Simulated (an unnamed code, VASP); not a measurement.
CdI2 in VASP and in the unnamed code

```
CELL_PARAMETERS angstrom
4.28623 0.00000 0.00000
-2.14311 3.71198 0.00000
0.00000 0.00000 29.10699
ATOMIC_POSITIONS crystal
Cd 0.00000 0.00000 0.00000
Cd 0.66667 0.33333 0.74995
Cd 0.33333 0.66667 0.25005
Cd 0.00000 0.00000 0.50000
I 0.00000 0.00000 0.30917
I 0.66667 0.33333 0.44110
I 0.00000 0.00000 0.69083
I 0.33333 0.66667 0.55890
I 0.33333 0.66667 0.80913
I 0.66667 0.33333 0.94110
I 0.66667 0.33333 0.19087
I 0.33333 0.66667 0.05890
```

Alike in both runs: task electric field gradients; functional r2SCAN; k mesh 8 × 8 × 1; occupations fermi-dirac, width 0.02 eV; no spin polarisation.

|  | VASP | unnamed code |
| --- | --- | --- |
| version | VASP 6.6.1 | unnamed code |
| potentials or method | VASP PAW PBE potentials, release 64 (Cd, I) | plane-wave PAW, scalar-relativistic |
| plane-wave cutoff (eV) | 440 | 500 |
| valence electrons in the cell | 104 | 216 |

The unnamed code gave:

```
gap on the k mesh at the Fermi level (eV)                     : 2.77
pressure (GPa)                                                : 0.0
traceless stress, the component that is largest in VASP (GPa) : -0.07
rms of the force components (eV/Å)                            : 0.009
size of Vzz on the site where it differs most (V/Å²)          : 60.8
```

Problem. Which values does VASP return?

Solution. gap on the k mesh at the Fermi level (eV): 2.76; pressure (GPa): 0.0; traceless stress, the component that is largest in VASP (GPa): -0.08; rms of the force components (eV/Å): 0.012; size of Vzz on the site where it differs most (V/Å²): 59.8.

VASP's potentials were made for PBE, not for r2SCAN. Atom by atom the forces differ by 0.009 eV/Å (rms over components). VASP's potentials hold 104 valence electrons a cell and the unnamed code's 216, so a difference there can come from the potentials and not from the codes.

Spin-orbit coupling is off throughout.

Run times:

- unnamed code: 91 s of wall time on 1 thread of an Arm Neoverse V2, started by `dft run input.yaml --threads 1 --pin off --max-ram 3072MiB --backend cpu --events-out ev --progress --plain --runs-dir out`.

Each run was timed once on a shared host, so it is rough. A time includes anything else that the run computed. The unnamed code was a development build. These times show the scale of the cost.
